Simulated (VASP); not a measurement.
# Ta2C (P4/mmm) in VASP: single point with PBE

Aim: the single point of Ta2C with PBE.

Program: VASP 6.6.1. These are calculated values, not measurements. Logs are shortened: lines on timing, memory, paths and dates and some standing lists are left out, and cuts for length are marked.

## Step 1: The cell of the first run

Symmetry: P4/mmm, No. 123, tetragonal system. The conventional cell has a = 4.551 Å, b = 4.551 Å, c = 2.261 Å, α = 90.00°, β = 90.00°, γ = 90.00°. Within 3.0 Å of Ta (site symmetry mmm) lie 2 Ta at 2.26 Å and 2 C at 2.28 Å. C (site symmetry 4/mmm) has 2 C at 2.26 Å and 4 Ta at 2.28 Å within 3.0 Å.

## Step 2: Single point, PBE

INCAR

```
SYSTEM = Ta2C
ALGO     = Normal         ! electronic algorithm
EDIFF    = 1E-6           ! SCF threshold, eV
ENCUT    = 520            ! plane-wave cutoff, eV
GGA      = PE             ! functional
ISIF     = 2              ! what is computed and relaxed
ISMEAR   = 0              ! smearing method
LASPH    = .TRUE.         ! aspherical terms in the spheres
LCHARG   = .FALSE.        ! write CHGCAR
LREAL    = .FALSE.        ! projectors in reciprocal space
LWAVE    = .FALSE.        ! write WAVECAR
NBANDS   = 20             ! bands
NELM     = 60             ! most SCF steps
PREC     = Accurate       ! precision mode
SIGMA    = 0.1            ! smearing width, eV
```

KPOINTS

```
k-points
0
G
  4 4 8
  0 0 0
```

POSCAR

```
Ta2C
1.0
    4.5507258100      0.0000000000      0.0000000000
    0.0000000000      4.5507258100      0.0000000000
    0.0000000000      0.0000000000      2.2613427000
Ta C
2 1
Direct
    0.0000000000      0.5000000000      0.5000000000
    0.5000000000      0.0000000000      0.5000000000
    0.0000000000      0.0000000000      0.5000000000
```

Potentials or basis: VASP PAW PBE potentials, release 64 (Ta_pv, C).

The run is started by

```
cat potpaw_PBE.64/Ta_pv/POTCAR potpaw_PBE.64/C/POTCAR > POTCAR
mpirun -np 1 vasp_std > vasp.out
```

OUTCAR:

```text
SYSTEM = Ta2C
   EDIFF = 1E-6
   ENCUT = 520
   GGA = PE
   ISIF = 2
   ISMEAR = 0
   LASPH = .TRUE.
   LREAL = .FALSE.
   NELM = 60
   PREC = Accurate

 ion  position               nearest neighbor table
   1  0.000  0.500  0.500-   3 2.28   3 2.28   2 3.22   2 3.22   2 3.22   2 3.22
   2  0.500  0.000  0.500-   3 2.28   3 2.28   1 3.22   1 3.22   1 3.22   1 3.22
   3  0.000  0.000  0.500-   1 2.28   2 2.28   1 2.28   2 2.28

  LATTYP: Found a simple tetragonal cell.
 ALAT       =     4.5507258100
 C/A-ratio  =     0.4969191277

  Lattice vectors:

 A1 = (   4.5507258100,   0.0000000000,   0.0000000000)
 A2 = (   0.0000000000,   4.5507258100,   0.0000000000)
 A3 = (   0.0000000000,   0.0000000000,   2.2613427000)

Analysis of symmetry for initial positions (statically):
=====================================================================
 Subroutine PRICEL returns:
 Original cell was already a primitive cell.

 Routine SETGRP: Setting up the symmetry group for a
 simple tetragonal supercell.

 Subroutine GETGRP returns: Found 16 space group operations
 (whereof 16 operations were pure point group operations)
 out of a pool of 16 trial point group operations.

The static configuration has the point symmetry D_4h.

Analysis of symmetry for dynamics (positions and initial velocities):
=====================================================================
 Subroutine PRICEL returns:
 Original cell was already a primitive cell.

 Routine SETGRP: Setting up the symmetry group for a
 simple tetragonal supercell.

 Subroutine GETGRP returns: Found 16 space group operations
 (whereof 16 operations were pure point group operations)
 out of a pool of 16 trial point group operations.

The dynamic configuration has the point symmetry D_4h.

 Subroutine INISYM returns: Found 16 space group operations
 (whereof 16 operations are pure point group operations),
 and found     1 'primitive' translations

----------------------------------------------------------------------------------------

                                     Primitive cell

  volume of cell :      46.8304

  direct lattice vectors                    reciprocal lattice vectors
     4.550725810  0.000000000  0.000000000     0.219745166  0.000000000  0.000000000
     0.000000000  4.550725810  0.000000000     0.000000000  0.219745166  0.000000000
     0.000000000  0.000000000  2.261342700     0.000000000  0.000000000  0.442215149

  length of vectors
     4.550725810  4.550725810  2.261342700     0.219745166  0.219745166  0.442215149

[... 83 lines left out ...]
   LREAL  =      F    real-space projection
   EDIFFG = 0.1E-04   stopping-criterion for IOM
   NSW    =      0    number of steps for IOM
   IBRION =     -1    ionic relax: 0-MD 1-quasi-New 2-CG
   NFREE  =      0    steps in history (QN), initial steepest desc. (CG)
   ISIF   =      2    stress and relaxation
   ISYM   =      2    0-nonsym 1-usesym 2-fastsym
   POTIM  = 0.5000    time-step for ionic-motion
   TEBEG  =    0.0;   TEEND  =   0.0 temperature during run
   PSTRESS=    0.0 pullay stress
   NELECT =      26.0000    total number of electrons
   NUPDOWN=      -1.0000    fix difference up-down
   EMIN   =  10.00;   EMAX   =-10.00  energy-range for DOS
   EFERMI =   0.00;   METHOD = LEGACY
   ISMEAR =     0;   SIGMA  =   0.10  broadening in eV -4-tet -1-fermi 0-gaus
   EFERMI_NEDOS =   21; number of points for ismear=-14 and -15
   IALGO  =     38    algorithm
   IMIX   =      4    mixing-type and parameters
     AMIX     =   0.40;   BMIX     =  1.00
     AMIX_MAG =   1.60;   BMIX_MAG =  1.00
  volume/ion in A,a.u.               =      15.61       105.34
  Fermi-wavevector in a.u.,A,eV,Ry     =   1.345520  2.542663 24.632302  1.810423
  Thomas-Fermi vector in A             =   2.473426
   LORBIT       =      0    0 simple, 1 ext, 2 COOP (PROOUT), +10 PAW based schemes
   GGA     = PE    functional components
   LHFCALC =     F    Hartree Fock is set to
   AEXX    =    0.0000 exact exchange contribution
   IVDW    =     0    specifies the selected vdW correction
   LEPSILON=     F    determine dielectric tensor
   LRPA    =     F    only Hartree local field effects (RPA)
 non-spin polarized calculation
 Gauss-broadening in eV      SIGMA  =   0.10
  energy-cutoff  :      520.00
  volume of cell :       46.83
 maximum number of plane-waves:      1280
 NGX is ok and might be reduce to    36
   NGX = 17   NGY = 17   NGZ =  9

 number of electron      25.9999997 magnetization

 Free energy of the ion-electron system (eV)
  ---------------------------------------------------
  ext. energy  EPLUGINS =         0.00000000
  ---------------------------------------------------
  free energy    TOTEN  =       -27.35131938 eV

  energy without entropy =      -27.34656768  energy(sigma->0) =      -27.34894353

 E-fermi :   5.0638     XC(G=0): -11.9296

 val. band max:        5.0214202776   @ k =   0.5000   0.0000   0.1250
 cond. band min:       5.1522588321   @ k =   0.0000   0.0000   0.2500
 fundamental gap:      0.1308385545
 Fermi energy:         5.0638461986

 k-point     1 :       0.0000    0.0000    0.0000
  band No.  band energies     occupation
      1     -29.3666      2.00000
      2     -29.3666      2.00000
      3     -29.0979      2.00000
      4     -29.0979      2.00000
      5     -26.7085      2.00000
      6     -26.6832      2.00000
[... 541 lines left out ...]
     19      10.8423      0.00000
     20      11.0101      0.00000

 [... further k-points ...]

------------------------ aborting loop because EDIFF is reached ----------------------------------------

  FORCE on cell =-STRESS in cart. coord.  units (eV):
  Direction    XX          YY          ZZ          XY          YZ          ZX
  --------------------------------------------------------------------------------------
  -------------------------------------------------------------------------------------
  Total       -5.4418780     -5.4418780     26.6629827      0.0000000      0.0000000     -0.0000000
  in kB     -186.1794144   -186.1794144    912.2031998      0.0000000      0.0000000     -0.0000000
  external PRESSURE =     179.9481236 kB  Pullay stress =       0.0000000 kB

 VOLUME and BASIS-vectors are now :
 -----------------------------------------------------------------------------
  energy-cutoff  :      520.00
  volume of cell :       46.83
      direct lattice vectors                 reciprocal lattice vectors
     4.550725810  0.000000000  0.000000000     0.219745166  0.000000000  0.000000000
     0.000000000  4.550725810  0.000000000     0.000000000  0.219745166  0.000000000
     0.000000000  0.000000000  2.261342700     0.000000000  0.000000000  0.442215149

 POSITION                                       TOTAL-FORCE (eV/Angst)
 -----------------------------------------------------------------------------------
      0.00000      2.27536      1.13067         0.000000      0.000000      0.000000
      2.27536      0.00000      1.13067         0.000000      0.000000      0.000000
      0.00000      0.00000      1.13067         0.000000      0.000000      0.000000
 -----------------------------------------------------------------------------------
    total drift:                                0.000000      0.000000      0.000000

  FREE ENERGIE OF THE ION-ELECTRON SYSTEM (eV)
  ---------------------------------------------------
  free  energy   TOTEN  =       -27.3513193784 eV

  energy  without entropy=      -27.3465676842  energy(sigma->0) =      -27.34894353
```

It took 19 s on 1 thread of Intel Xeon Platinum 8259CL at 2.50GHz (Skylake/Cascade Lake), shared host; peak memory 0.17 GiB.

Results:

- Free energy: -27.3513 eV
- Pressure: 18.0 GPa
- Band gap on the k mesh: zero (band 13 reaches 6.19 eV, above the bottom of band 14 at 4.07 eV)

Stress tensor (GPa, compression positive):
```
-18.62   0.00   0.00
  0.00 -18.62   0.00
  0.00   0.00  91.22
```

Levels at points of the mesh, in eV from the Fermi level:
```
           k point  band 10  band 11  band 12  band 13  band 14  band 15  band 16  band 17
(0.00, 0.00, 0.00)    -3.60    -2.70    -2.63    -2.63     2.25     4.26     5.48     5.48
(0.50, 0.00, 0.00)    -3.95    -3.71    -2.57    -1.19    -0.39     2.63     4.33     5.06
(0.50, 0.50, 0.00)    -3.93    -3.93    -1.07    -0.99    -0.99     4.11     4.11     4.52
(0.00, 0.00, 0.50)    -3.89    -1.73    -1.73     0.14     0.52     0.52     0.57     4.30
(0.50, 0.00, 0.50)    -3.08    -2.79    -2.64    -0.50     0.12     1.81     2.30     3.27
(0.50, 0.50, 0.50)    -3.13    -3.13    -1.43    -1.35     1.04     2.06     2.06     5.60
```

Caveat: spin-orbit coupling is left out, which moves the levels of the heavy elements.
